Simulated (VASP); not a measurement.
Wanted: the native input for a VASP 6.6.1 run.

* Task: single point
* Functional: PBE
* Potentials or basis: VASP PAW PBE potentials, release 64 (Cd, Sn_d, O)
* Cutoff: 600 eV
* k mesh: 3 × 3 × 3
* Occupations: gaussian, width 0.15 eV
* Spin: no spin polarisation
* Dipole correction: no
* Further INCAR settings: ALGO = Normal; EDIFF = 1e-06; NBANDS = 36

The structure of Cd3SnO lies in POSCAR:

```
Cd3SnO
1.0
    3.0874779046      1.7825562002      3.2431441091
   -3.0874779046      1.7825562002      3.2431441091
    0.0000000000     -3.5651123977      3.2431441105
Cd Sn O
3 1 1
Direct
    0.5000000000      0.5000000000      0.0000000000
    0.0000000000      0.5000000000      0.5000000000
    0.5000000000      0.0000000000      0.5000000000
    0.0000000000      0.0000000000      0.0000000000
    0.5000000000      0.5000000000      0.5000000000
```

The cell was generated, and may not be a known phase.

These files were run (other wordings do the same):

INCAR

```
SYSTEM = Cd3SnO
ALGO = Normal ; EDIFF = 1E-6
ENCUT = 600 ; GGA = PE
GGA_COMPAT = .FALSE. ; ISIF = 2
ISMEAR = 0 ; LASPH = .TRUE.
LCHARG = .FALSE. ; LREAL = .FALSE.
LWAVE = .FALSE. ; NBANDS = 36
NELM = 120 ; PREC = Accurate
SIGMA = 0.15
```

KPOINTS

```
k-points
0
G
  3 3 3
  0 0 0
```

Potentials or basis: VASP PAW PBE potentials, release 64 (Cd, Sn_d, O).

Launch:

```bash
$ cat potpaw_PBE.64/Cd/POTCAR potpaw_PBE.64/Sn_d/POTCAR potpaw_PBE.64/O/POTCAR > POTCAR
$ mpirun -np 1 vasp_std > vasp.out
```

It gave:

```
Pressure               : 0.6 GPa
Band gap on the k mesh : zero (bands 28 and 29 overlap by 1.03 eV)
```

Caveat: the k points lie up to 0.45 Å⁻¹ apart, too coarse for converged energies and pressures of a metal; spin-orbit coupling is left out, which moves the levels of the heavy elements.

Run time: 34 s on 1 thread of Intel Xeon 8481C (shared host), peak memory 0.25 GiB.
